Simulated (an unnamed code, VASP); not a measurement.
**Two plane-wave programs on ZnS**

Contents of INCAR:

```
  PREC = Accurate
  ENCUT = 500
  EDIFF = 1E-6
  ISMEAR = 0
  SIGMA = 0.1
  LREAL = F
  LASPH = T
  NELM = 120
  ALGO = Normal
  ISIF = 2
  LWAVE = F
  LCHARG = T
  GGA = PE
  LELF = T
  LVHAR = T
  NBANDS = 16
  GGA_COMPAT = F
```

The input KPOINTS:

```
Automatic mesh
0
Gamma
  6 6 6
```

The input POSCAR:

```
ZnS
1.0
    0.0000000000      2.8516845739      2.8516845739
    2.8516845739      0.0000000000      2.8516845739
    2.8516845739      2.8516845739      0.0000000000
Zn S
1 1
Direct
    0.0000000000      0.0000000000      0.0000000000
    0.5000000000      0.5000000000      0.5000000000
```

Input for the unnamed code:

```yaml
crystal:
  lattice:
    - [0.0, 2.8516845739, 2.8516845739]
    - [2.8516845739, 0.0, 2.8516845739]
    - [2.8516845739, 2.8516845739, 0.0]
  atoms:
    - { symbol: Zn, position: [0.0, 0.0, 0.0] }
    - { symbol: S, position: [0.5, 0.5, 0.5] }
basis:
  ecutwfc: 420
kpoints:
  mp_grid: { grid: [6, 6, 6] }
hamiltonian:
  xc: pbe
scf:
  occupations: { method: gaussian, width: 0.1 }
output:
  forces: true
  stress: true
  eigenvalues: true
```

Alike in both runs: task single point; functional PBE; k mesh 6 × 6 × 6; occupations gaussian, width 0.1 eV; no spin polarisation.

|  | VASP | unnamed code |
| --- | --- | --- |
| version | VASP 6.6.1 | unnamed code |
| potentials or method | VASP PAW PBE potentials, release 64 (Zn, S), cutoff 500 eV | scalar-relativistic, plane waves, PAW |
| valence electrons in the cell | 18 | 18 |

```csv
,VASP,unnamed code,unnamed code less VASP
gap on the k mesh at the Fermi level (eV),none,none,-
pressure (GPa),-13.2,-13.2,-0.05
```

A gap of «none» marks a metal or a gap that the smearing closes. The functional is the same, so the differences come from potentials, cutoffs and numerics.

Time and hardware:

|  | unnamed code | VASP |
| --- | --- | --- |
| wall time | 2 s | not given |
| run on | 1 thread | 1 core |
| processor | not recorded | Intel Xeon 6975P-C (Granite Rapids) |
| launch command | `dft run input.yaml --threads 1 --pin off --max-ram 1331MiB --backend cpu --events-out ev --progress --plain --runs-dir out` | `mpirun -np 1 vasp_std > vasp.out` |

Each time is that of a single run on a host shared with other jobs, which can slow it. A time includes anything else that the run computed. The unnamed code was a development build.
